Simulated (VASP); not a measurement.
# BaSiTe (P-1) in VASP: single point with PBE

Aim: the single point of BaSiTe with PBE.

Everything below comes from runs of VASP 6.6.1. Logs are shortened: lines on timing, memory, paths and dates and some standing lists are left out, and cuts for length are marked.

## 1. The cell of the first run

The typed cell holds 6 atoms: a = 7.209 Å, b = 6.814 Å, c = 4.026 Å, α = 72.86°, β = 106.18°, γ = 86.72°.

## 2. Single point, PBE

POSCAR reads:

```
BaSiTe
1.0
    7.2085880000      0.0000000000      0.0000000000
    0.3895880000      5.6803100000      3.7437430000
   -1.1219120000     -0.9672270000      3.7437430000
Si Te Ba
2 2 2
Direct
    0.7533700000      0.5150700000      0.6191300000
    0.2466300000      0.4849300000      0.3808700000
    0.0944500000      0.2535200000      0.9204800000
    0.9055500000      0.7464800000      0.0795200000
    0.6364700000      0.2003600000      0.2180400000
    0.3635300000      0.7996400000      0.7819600000
```

INCAR.step1 reads:

```
SYSTEM = BaSiTe
ALGO     = Normal         ! electronic algorithm
EDIFF    = 1E-6           ! SCF threshold, eV
ENCUT    = 400            ! plane-wave cutoff, eV
GGA      = PE             ! functional
GGA_COMPAT= .False.      
ISIF     = 2              ! what is computed and relaxed
ISMEAR   = 0              ! smearing method
LASPH    = .True.         ! aspherical terms in the spheres
LCHARG   = .True.         ! write CHGCAR
LORBIT   = 11             ! projections on sites
LREAL    = .False.        ! projectors in reciprocal space
LWAVE    = .False.        ! write WAVECAR
NBANDS   = 29             ! bands
NEDOS    = 2001           ! points of the DOS
NELM     = 120            ! most SCF steps
PREC     = Accurate       ! precision mode
SIGMA    = 0.0158         ! smearing width, eV
```

KPOINTS.step1 reads:

```
Automatic mesh
0
Gamma
  3 3 5
  0 0.5 0
```

INCAR.step2 reads:

```
SYSTEM = BaSiTe
ALGO     = Normal         ! electronic algorithm
EDIFF    = 1E-6           ! SCF threshold, eV
ENCUT    = 400            ! plane-wave cutoff, eV
GGA      = PE             ! functional
GGA_COMPAT= .False.      
ICHARG   = 11             ! starting density
ISIF     = 2              ! what is computed and relaxed
ISMEAR   = -5             ! smearing method
LASPH    = .True.         ! aspherical terms in the spheres
LCHARG   = .False.        ! write CHGCAR
LORBIT   = 11             ! projections on sites
LREAL    = .False.        ! projectors in reciprocal space
LWAVE    = .False.        ! write WAVECAR
NEDOS    = 2001           ! points of the DOS
NELM     = 120            ! most SCF steps
PREC     = Accurate       ! precision mode
SIGMA    = 0.0158         ! smearing width, eV
```

KPOINTS.step2 reads:

```
k-points
0
Gamma
  5 5 8
  0 0 0
```

Potentials or basis: VASP PAW PBE potentials, release 64 (Si, Te, Ba_sv).

Run with:

```
cat potpaw_PBE.64/Si/POTCAR potpaw_PBE.64/Te/POTCAR potpaw_PBE.64/Ba_sv/POTCAR > POTCAR
cp INCAR.step1 INCAR
cp KPOINTS.step1 KPOINTS
mpirun -np 1 vasp_std > vasp.out
cp INCAR.step2 INCAR
cp KPOINTS.step2 KPOINTS
mpirun -np 1 vasp_std > vasp.out
```

OUTCAR:

```text
SYSTEM = BaSiTe
   EDIFF = 1E-6
   ENCUT = 400
   GGA = PE
   ICHARG = 11
   ISIF = 2
   ISMEAR = -5
   LASPH = .True.
   LORBIT = 11
   LREAL = .False.
   NELM = 120
   PREC = Accurate

 ion  position               nearest neighbor table
   1  0.753  0.515  0.619-   3 2.69   4 2.81   4 2.81   5 3.07   5 3.07   6 3.64   6 3.64
   2  0.247  0.485  0.381-   4 2.69   3 2.81   3 2.81   6 3.07   6 3.07   5 3.64   5 3.64
   3  0.094  0.254  0.920-   1 2.69   2 2.81   2 2.81   5 3.72   5 3.81   5 3.82   6 3.82   6 3.82

   4  0.906  0.746  0.080-   2 2.69   1 2.81   1 2.81   6 3.72   6 3.81   6 3.82   5 3.82   5 3.82

   5  0.636  0.200  0.218-   1 3.07   1 3.07   2 3.64   2 3.64   3 3.72   3 3.81   3 3.82   4 3.82
                             4 3.82   6 3.99   6 3.99   6 4.07
   6  0.364  0.800  0.782-   2 3.07   2 3.07   1 3.64   1 3.64   4 3.72   4 3.81   4 3.82   3 3.82
                             3 3.82   5 3.99   5 3.99   5 4.07

  LATTYP: Found a triclinic cell.
 ALAT       =     7.2110168803
 B/A-ratio  =     1.2140870348
 C/A-ratio  =     0.5583321905
 COS(alpha) =     0.0010793744
 COS(beta)  =     0.2797692709
 COS(gamma) =     0.6511221002

  Lattice vectors:

 A1 = (  -6.0866760000,   0.9672270000,  -3.7437430000)
 A2 = (  -5.6970880000,   6.6475370000,   0.0000000000)
 A3 = (   1.1219120000,   0.9672270000,  -3.7437430000)

Analysis of symmetry for initial positions (statically):
=====================================================================
 Subroutine PRICEL returns:
 Original cell was already a primitive cell.

 Routine SETGRP: Setting up the symmetry group for a
 triclinic supercell.

 Subroutine GETGRP returns: Found  2 space group operations
 (whereof  2 operations were pure point group operations)
 out of a pool of  2 trial point group operations.

The static configuration has the point symmetry S_2 .

Analysis of symmetry for dynamics (positions and initial velocities):
=====================================================================
 Subroutine PRICEL returns:
 Original cell was already a primitive cell.

 Routine SETGRP: Setting up the symmetry group for a
 triclinic supercell.

 Subroutine GETGRP returns: Found  2 space group operations
 (whereof  2 operations were pure point group operations)
 out of a pool of  2 trial point group operations.

The dynamic configuration has the point symmetry S_2 .

 Subroutine INISYM returns: Found  2 space group operations
 (whereof  2 operations are pure point group operations),
 and found     1 'primitive' translations

----------------------------------------------------------------------------------------

                                     Primitive cell

  volume of cell :     179.3978

  direct lattice vectors                    reciprocal lattice vectors
     7.208588000  0.000000000  0.000000000     0.138723423 -0.031542578  0.033422871
     0.389588000  5.680310000  3.743743000     0.000000000  0.150431656  0.038865264
    -1.121912000 -0.967227000  3.743743000     0.000000000 -0.150431656  0.228247089

  length of vectors
     7.208588000  6.814199304  4.026142851     0.146137642  0.155371142  0.273361330

  position of ions in fractional coordinates (direct lattice)
     0.753370000  0.515070000  0.619130000
     0.246630000  0.484930000  0.380870000
     0.094450000  0.253520000  0.920480000
     0.905550000  0.746480000  0.079520000
     0.636470000  0.200360000  0.218040000
     0.363530000  0.799640000  0.781960000

  ion indices of the primitive-cell ions
   primitive index   ion index
                 1           1
                 2           2
                 3           3
                 4           4
                 5           5
                 6           6

----------------------------------------------------------------------------------------

 KPOINTS: k-points

Automatic generation of k-mesh.
 Grid dimensions read from file:
 generate k-points for:    5    5    8

 Generating k-lattice:

  Cartesian coordinates                     Fractional coordinates (reciprocal lattice)
     0.027744685 -0.006308516  0.006684574     0.200000000  0.000000000 -0.000000000
     0.000000000  0.030086331  0.007773053     0.000000000  0.200000000  0.000000000
     0.000000000 -0.018803957  0.028530886     0.000000000 -0.000000000  0.125000000

  Length of vectors
     0.029227528  0.031074228  0.034170166

  Shift w.r.t. Gamma in fractional coordinates (k-lattice)
     0.000000000  0.000000000  0.000000000

 TETIRR: Found    598 inequivalent tetrahedra from     1200

 Subroutine IBZKPT returns following result:
 ===========================================

 Found    101 irreducible k-points:

 Following reciprocal coordinates:
            Coordinates               Weight
  0.000000  0.000000  0.000000      1.000000
  0.200000  0.000000  0.000000      2.000000
  0.400000  0.000000  0.000000      2.000000
  0.000000  0.200000  0.000000      2.000000
  0.200000  0.200000 -0.000000      2.000000
  0.400000  0.200000  0.000000      2.000000
[... 16 lines left out ...]
 -0.200000  0.200000  0.125000      2.000000
  0.000000  0.400000  0.125000      2.000000
 [... further k-points ...]
   k-points           NKPTS =    101   k-points in BZ     NKDIM =    101   number of bands    NBANDS=     24
   number of dos      NEDOS =   2001   number of ions     NIONS =      6
   total plane-waves  NPLWV =  64512
   dimension x,y,z NGX =    48 NGY =   48 NGZ =   28
   dimension x,y,z NGXF=    96 NGYF=   96 NGZF=   56
   ions per type =               2   2   2
   NGX,Y,Z   is equivalent  to a cutoff of  11.07, 11.71, 11.56 a.u.
   NGXF,Y,Z  is equivalent  to a cutoff of  22.14, 23.42, 23.12 a.u.
 SYSTEM =  BaSiTe
   PREC   = accura    normal or accurate (medium, high low for compatibility)
   ISTART =      0    job   : 0-new  1-cont  2-samecut
   ICHARG =     11    charge: 1-file 2-atom 10-const
   ISPIN  =      1    spin polarized calculation?
   LNONCOLLINEAR =      F non collinear calculations
   LSORBIT =      F    spin-orbit coupling
   LASPH  =      T    aspherical Exc in radial PAW
   ENCUT  =  400.0 eV  29.40 Ry    5.42 a.u.  11.76 11.11  6.57*2*pi/ulx,y,z
   NELM   =    120;   NELMIN=  2; NELMDL=  0     # of ELM steps
   EDIFF  = 0.1E-05   stopping-criterion for ELM
   LREAL  =      F    real-space projection
   EDIFFG = 0.1E-04   stopping-criterion for IOM
   NSW    =      0    number of steps for IOM
   IBRION =     -1    ionic relax: 0-MD 1-quasi-New 2-CG
   NFREE  =      0    steps in history (QN), initial steepest desc. (CG)
   ISIF   =      2    stress and relaxation
   ISYM   =      2    0-nonsym 1-usesym 2-fastsym
   POTIM  = 0.5000    time-step for ionic-motion
   TEBEG  =    0.0;   TEEND  =   0.0 temperature during run
   PSTRESS=    0.0 pullay stress
   NELECT =      40.0000    total number of electrons
   NUPDOWN=      -1.0000    fix difference up-down
   EMIN   =  10.00;   EMAX   =-10.00  energy-range for DOS
   EFERMI =   0.00;   METHOD = LEGACY
   ISMEAR =    -5;   SIGMA  =   0.02  broadening in eV -4-tet -1-fermi 0-gaus
   EFERMI_NEDOS =   21; number of points for ismear=-14 and -15
   IALGO  =     38    algorithm
   IMIX   =      4    mixing-type and parameters
     AMIX     =   0.40;   BMIX     =  1.00
     AMIX_MAG =   1.60;   BMIX_MAG =  1.00
  volume/ion in A,a.u.               =      29.90       201.77
  Fermi-wavevector in a.u.,A,eV,Ry     =   0.992710  1.875950 13.408182  0.985474
  Thomas-Fermi vector in A             =   2.124541
   LORBIT       =     11    0 simple, 1 ext, 2 COOP (PROOUT), +10 PAW based schemes
   GGA     = PE    functional components
   LHFCALC =     F    Hartree Fock is set to
   AEXX    =    0.0000 exact exchange contribution
   IVDW    =     0    specifies the selected vdW correction
   LEPSILON=     F    determine dielectric tensor
   LRPA    =     F    only Hartree local field effects (RPA)
 non-spin polarized calculation
 Fermi weights with tetrahedron method with Bloechl corrections
  energy-cutoff  :      400.00
  volume of cell :      179.40
 maximum number of plane-waves:      3279

 number of electron      40.0000000 magnetization

 Free energy of the ion-electron system (eV)
  ---------------------------------------------------
  ext. energy  EPLUGINS =         0.00000000
  ---------------------------------------------------
  free energy    TOTEN  =       -21.35353701 eV

  energy without entropy =      -21.35353701  energy(sigma->0) =      -21.35353701

 E-fermi :   5.8223     XC(G=0):  -9.3633

 val. band max:        5.9096688019   @ k =   0.2000   0.0000   0.1250
 cond. band min:       5.7503988350   @ k =   0.0000   0.4000   0.3750
 fundamental gap:     -0.1592699670
 Fermi energy:         5.8223009247

 k-point     1 :       0.0000    0.0000    0.0000
  band No.  band energies     occupation
      1     -22.6617      2.00000
      2     -22.5802      2.00000
      3      -8.4235      2.00000
      4      -8.0416      2.00000
      5      -7.9342      2.00000
      6      -7.7908      2.00000
[... 16 lines left out ...]
     23       7.0633      0.00000
     24       7.1201      0.00000

 k-point     2 :       0.2000    0.0000    0.0000
  band No.  band energies     occupation
      1     -22.6613      2.00000
      2     -22.5806      2.00000
      3      -8.4279      2.00000
      4      -8.1719      2.00000
      5      -7.9648      2.00000
      6      -7.7855      2.00000
[... 16 lines left out ...]
     23       7.0278      0.00000
     24       7.2126      0.00000
[... 565 lines left out ...]
     23       6.7792      0.00000
     24       7.4225      0.00000

 k-point    24 :       0.0000    0.4000    0.1250
  band No.  band energies     occupation
      1     -22.6359      2.00000
      2     -22.5906      2.00000
      3      -8.3443      2.00000
      4      -8.2148      2.00000
      5      -7.9623      2.00000
      6      -7.7973      2.00000
[... 16 lines left out ...]
     23       6.6687      0.00000
     24       7.0780      0.00000

 [... further k-points ...]

------------------------ aborting loop because EDIFF is reached ----------------------------------------

  FORCE on cell =-STRESS in cart. coord.  units (eV):
  Direction    XX          YY          ZZ          XY          YZ          ZX
  --------------------------------------------------------------------------------------
  -------------------------------------------------------------------------------------
  Total        4.7302007      4.9968620      5.7822961      3.0243517      1.1082612      0.6702071
  in kB       42.2447899     44.6263064     51.6409137     27.0100807      9.8977324      5.9855296
  external PRESSURE =      46.1706700 kB  Pullay stress =       0.0000000 kB

 VOLUME and BASIS-vectors are now :
 -----------------------------------------------------------------------------
  energy-cutoff  :      400.00
  volume of cell :      179.40
      direct lattice vectors                 reciprocal lattice vectors
     7.208588000  0.000000000  0.000000000     0.138723423 -0.031542578  0.033422871
     0.389588000  5.680310000  3.743743000     0.000000000  0.150431656  0.038865264
    -1.121912000 -0.967227000  3.743743000     0.000000000 -0.150431656  0.228247089

 POSITION                                       TOTAL-FORCE (eV/Angst)
 -----------------------------------------------------------------------------------
      4.93679      2.32692      4.24615        -0.241223      1.195286      0.225347
      1.53947      2.38616      3.24133         0.241223     -1.195286     -0.225347
     -0.25308      0.54976      4.39515         0.340577     -0.446165     -0.035307
      6.72934      4.16332      3.09233        -0.340577      0.446165      0.035307
      4.42149      0.92721      1.56638        -0.003210     -0.825451     -0.227894
      2.05478      3.78587      5.92110         0.003210      0.825451      0.227894
 -----------------------------------------------------------------------------------
    total drift:                               -0.000000     -0.000000      0.000000

  FREE ENERGIE OF THE ION-ELECTRON SYSTEM (eV)
  ---------------------------------------------------
  free  energy   TOTEN  =       -21.3535370106 eV

  energy  without entropy=      -21.3535370106  energy(sigma->0) =      -21.35353701

 total charge

# of ion       s       p       d       tot
------------------------------------------
    1        0.866   0.738   0.000   1.604
    2        0.866   0.738   0.000   1.604
    3        1.393   1.927   0.055   3.375
    4        1.393   1.927   0.055   3.375
    5        2.045   5.549   0.431   8.025
    6        2.045   5.549   0.431   8.025
--------------------------------------------------
tot          8.607  16.427   0.973  26.007
```

It took 3.5 min on 1 thread of Intel Xeon 8481C, shared host; peak memory 0.44 GiB.

Results:

| Property | Result |
| --- | --- |
| Valence electrons inside the program's atomic spheres | Si 1.60; Te 3.38; Ba 8.03 |

Caveat: spin-orbit coupling is left out, which moves the levels of the heavy elements.
